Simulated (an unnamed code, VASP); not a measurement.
Two plane-wave programs on Al3InSb4

```xyz
8
Lattice="-3.1598 3.1598 6.3110 3.1598 -3.1598 6.3110 3.1598 3.1598 -6.3110" Properties=species:S:1:pos:R:3 pbc="T T T"
Al    0.0000    0.0000    6.3110
Al    3.1598    0.0000    3.1555
Al    0.0000    3.1598    3.1555
In    0.0000    0.0000    0.0000
Sb    1.5108    1.5108    7.9442
Sb    1.6489    1.6489    1.6332
Sb    1.5108   -1.5108    4.6778
Sb   -1.5108    1.5108    4.6778
```

Alike in both runs: task relaxation of cell and atoms; functional PBE; k mesh 6 × 6 × 6; occupations gaussian, width 0.02 eV; no spin polarisation.

|  | VASP | unnamed code |
| --- | --- | --- |
| version | VASP 6.6.1 | unnamed code |
| potentials or method | VASP PAW PBE potentials, release 64 (Al, In_d, Sb) | scalar-relativistic, plane waves, PAW |
| plane-wave cutoff (eV) | 600 | 420 |
| valence electrons in the cell | 42 | 82 |

VASP gave:

* gap on the k mesh at the Fermi level, each at its own relaxed structure (eV): 0.78
* relaxed volume (Å³/atom): 31.64
* relaxed length of the cell vector where the two differ most in proportion (Å): 7.744

**Question.** Estimate the unnamed code's values.

**Answer.** gap on the k mesh at the Fermi level, each at its own relaxed structure (eV): 0.79; relaxed volume (Å³/atom): 31.56; relaxed length of the cell vector where the two differ most in proportion (Å): 7.739.

VASP's potentials hold 42 valence electrons a cell and the unnamed code's 82, so a difference there can come from the potentials and not from the codes.

Neither program's run includes spin-orbit coupling.

Cost of the runs:

- unnamed code: 59 s of wall time on 1 thread of an AMD EPYC 9R45 (Zen 5), started by `dft run input.yaml --threads 1 --pin off --max-ram 2560MiB --backend cpu --events-out ev --progress --plain --runs-dir out`.

Each run was timed once on a shared host, so it is rough. The unnamed code's time covers its whole relaxation, of 4 steps. The unnamed code was a development build. These times show the scale of the cost.
